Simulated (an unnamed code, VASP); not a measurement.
## Pt in VASP and in the unnamed code

```
Pt
1.0
     3.07124    0.00000    0.00000
    -1.53562    2.39081    0.00000
     0.00000    0.00000    4.79213
Pt
2
Direct
  0.66667 0.33333 0.75000
  0.33333 0.66667 0.25000
```

Change from the starting cell: strain +0.1125 x Voigt [1, 0, 0, 0, 0, 0], atoms carried along.

Alike in both runs: task single point; functional PBEsol; k mesh 18 × 18 × 10; occupations gaussian, width 0.15 eV; no spin polarisation.

```csv
,VASP,unnamed code
version,VASP 6.6.1,unnamed code
potentials or method,"VASP PAW PBE potentials, release 64 (Pt)","scalar-relativistic, plane waves, PAW"
plane-wave cutoff (eV),520,420
valence electrons in the cell,20,36
```

```csv
,VASP,unnamed code,unnamed code less VASP
gap on the k mesh at the Fermi level (eV),none,none,-
pressure (GPa),-27.4,-27.2,+0.28
"traceless stress, the component that is largest in VASP (GPa)",-1.98,-1.98,-0.003
rms of the force components (eV/Å),0.029,0.029,-0.0002
```

VASP's potentials were made for PBE, not for PBEsol. Atom by atom the forces differ by 0.000 eV/Å (rms over components). A gap of «none» marks a metal or a gap that the smearing closes. VASP's potentials hold 20 valence electrons a cell and the unnamed code's 36, so a difference there can come from the potentials and not from the codes.

Spin-orbit coupling is off throughout.

Cost of the runs:

- unnamed code: 11 s of wall time on 1 thread of an Intel Xeon Platinum 8488C (Sapphire Rapids), started by `dft run input.yaml --threads 1 --pin off --max-ram 2560MiB --backend cpu --events-out ev --progress --plain --runs-dir out`.

Each run was timed once on a host shared with other jobs, which can slow it. A run may also have computed things that aren't shown. The unnamed code was a development build. These times show the scale of the cost.
